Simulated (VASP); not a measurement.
AgF:

```
CELL_PARAMETERS angstrom
0.00000 2.67418 2.67418
2.67418 0.00000 2.67418
2.67418 2.67418 0.00000
ATOMIC_POSITIONS crystal
Ag 0.00000 0.00000 0.00000
F 0.25000 0.25000 0.25000
```

Base run:

```yaml
Program: VASP 6.6.1
Functional: PBEsol
Potentials_or_basis: VASP PAW PBE potentials, release 64 (Ag, F)
Cutoff: 600 eV
k_mesh: 6 × 6 × 6
Occupations: fermi-dirac, width 0.02 eV
Spin: no spin polarisation
```

Its results: band gap on the k mesh zero (filled and empty bands touch); pressure -1.0 GPa.

Problem. After a change of settings the same cell gave: band gap on the k mesh zero (filled and empty bands touch); pressure -1.4 GPa. Which change was it?
A. functional from PBEsol to PBE-based screened hybrid with 50 % exact exchange; cutoff from 600 eV to 520 eV; k mesh from 6 × 6 × 6 to 4 × 4 × 4
B. k mesh from 6 × 6 × 6 to 3 × 3 × 3
C. functional from PBEsol to HSE06; cutoff from 600 eV to 520 eV; k mesh from 6 × 6 × 6 to 4 × 4 × 4
D. functional from PBEsol to PBE-based global hybrid with 5 % exact exchange; cutoff from 600 eV to 520 eV; k mesh from 6 × 6 × 6 to 4 × 4 × 4

Solution. B.

Caveats: some runs use coarse meshes; the structure was generated, so it needn't be the stable form of AgF; semilocal functionals underestimate gaps, and a narrow one can read as zero; the PAW data sets were made with another functional, which shifts forces and pressure a little.

Time and hardware: 7 timed runs behind this (inputs of 2 atoms) needed 5.2 s to 8.8 min of wall time each (median 15 s), on one MPI rank of Intel Xeon (Emerald Rapids) or Intel Xeon 8481C. Among them: PBEsol single point (4 runs), 5.2 to 15 s each; HSE06 single point, 2.7 min. Launch command: `mpirun -np 1 vasp_std > vasp.out`. This isn't a like-for-like benchmark. The hosts were shared with other jobs, which can slow a run.
